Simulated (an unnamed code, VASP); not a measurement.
# CuI in VASP and in the unnamed code

POSCAR

```
CuI
1.0
    3.4890302590     -3.5780618125      0.0000000000
    3.4890302590      3.5780618125      0.0000000000
    0.0000000000      0.0000000000      4.3038571491
Cu I
2 2
Direct
    0.4163836768      0.5836163232      0.7500000000
    0.5836163232      0.4163836768      0.2500000000
    0.7794249981      0.2205750019      0.7500000000
    0.2205750019      0.7794249981      0.2500000000
```

File INCAR.step1:

```
SYSTEM = CuI
PREC = Accurate
ENCUT = 520
ISMEAR = 0
SIGMA = 0.01
LREAL = .FALSE.
LASPH = .TRUE.
NELM = 100
NBANDS = 26
GGA = PE
ALGO = Normal
EDIFF = 1E-4
LWAVE = .TRUE.
LCHARG = .FALSE.
```

Contents of INCAR.step2:

```
SYSTEM = CuI
PREC = Accurate
ENCUT = 520
EDIFF = 1E-6
ISMEAR = 0
SIGMA = 0.01
LREAL = .FALSE.
LASPH = .TRUE.
NELM = 100
ALGO = Normal
ISIF = 2
LWAVE = .FALSE.
LCHARG = .TRUE.
METAGGA = R2SCAN
LMIXTAU = .TRUE.
LELF = .TRUE.
LVHAR = .TRUE.
NBANDS = 26
ISTART = 1
```

Contents of KPOINTS:

```
Automatic mesh
0
G
  6 6 6
  0 0 0
```

Input for the unnamed code:

```yaml
crystal:
  lattice:
    - [3.489030259, -3.5780618125, 0.0]
    - [3.489030259, 3.5780618125, 0.0]
    - [0.0, 0.0, 4.3038571491]
  atoms:
    - { symbol: Cu, position: [0.4163836768, 0.5836163232, 0.75] }
    - { symbol: Cu, position: [0.5836163232, 0.4163836768, 0.25] }
    - { symbol: I, position: [0.7794249981, 0.2205750019, 0.75] }
    - { symbol: I, position: [0.2205750019, 0.7794249981, 0.25] }
kpoints:
  mp_grid: { grid: [6, 6, 6] }
  band_path:
    path:
      - [0.0, 0.0, 0.0]
      - [-0.5, 0.5, 0.0]
      - [-0.487713476, 0.512286524, 0.0]
      - [0.487713476, 0.487713476, 0.0]
      - [0.0, 0.0, 0.5]
      - [0.487713476, 0.487713476, 0.5]
      - [-0.487713476, 0.512286524, 0.5]
      - [-0.5, 0.5, 0.5]
      - [0.0, 0.5, 0.0]
    npoints: 1
hamiltonian:
  xc: r2scan
scf:
  occupations: { method: fixed }
  n_extra_bands: 5
output:
  forces: true
  stress: true
  eigenvalues: true
```

Change from the starting cell: hydrostatic strain -0.4%.

Alike in both runs: task single point; functional r2SCAN; k mesh 6 × 6 × 6; no spin polarisation.

|  | VASP | unnamed code |
| --- | --- | --- |
| version | VASP 6.6.1 | unnamed code |
| potentials or method | VASP PAW PBE potentials, release 64 (Cu, I) | plane waves, PAW |
| plane-wave cutoff (eV) | 520 | 500 |
| occupations | gaussian, width 0.01 eV | fixed |
| valence electrons in the cell | 36 | 72 |

|  | VASP | unnamed code | unnamed code less VASP |
| --- | --- | --- | --- |
| gap on the k mesh at the Fermi level (eV) | 1.35 | 1.34 | -0.003 |
| pressure (GPa) | 1.4 | 1.4 | +0.01 |
| traceless stress, the component that is largest in VASP (GPa) | 0.24 | 0.22 | -0.023 |
| rms of the force components (eV/Å) | 0.016 | 0.007 | -0.0086 |

VASP's potentials were made for PBE, not for r2SCAN. Atom by atom the forces differ by 0.014 eV/Å (rms over components). VASP's potentials hold 36 valence electrons a cell and the unnamed code's 72, so a difference there can come from the potentials and not from the codes.

Neither program's run includes spin-orbit coupling.

Run times:

|  | VASP | unnamed code |
| --- | --- | --- |
| wall time | not given | 19 s |
| run on | 1 core | 4 threads |
| processor | virtual AMD Turin | Arm Neoverse N1 |
| launch command | `mpirun -np 1 vasp_std > vasp.out` | `dft run input.yaml --threads 4 --pin off --max-ram 3686MiB --backend cpu --events-out ev --progress --plain --runs-dir out` |

Each run was timed once on a shared host, so it is rough. A run may also have computed things that aren't shown. The unnamed code was a development build.
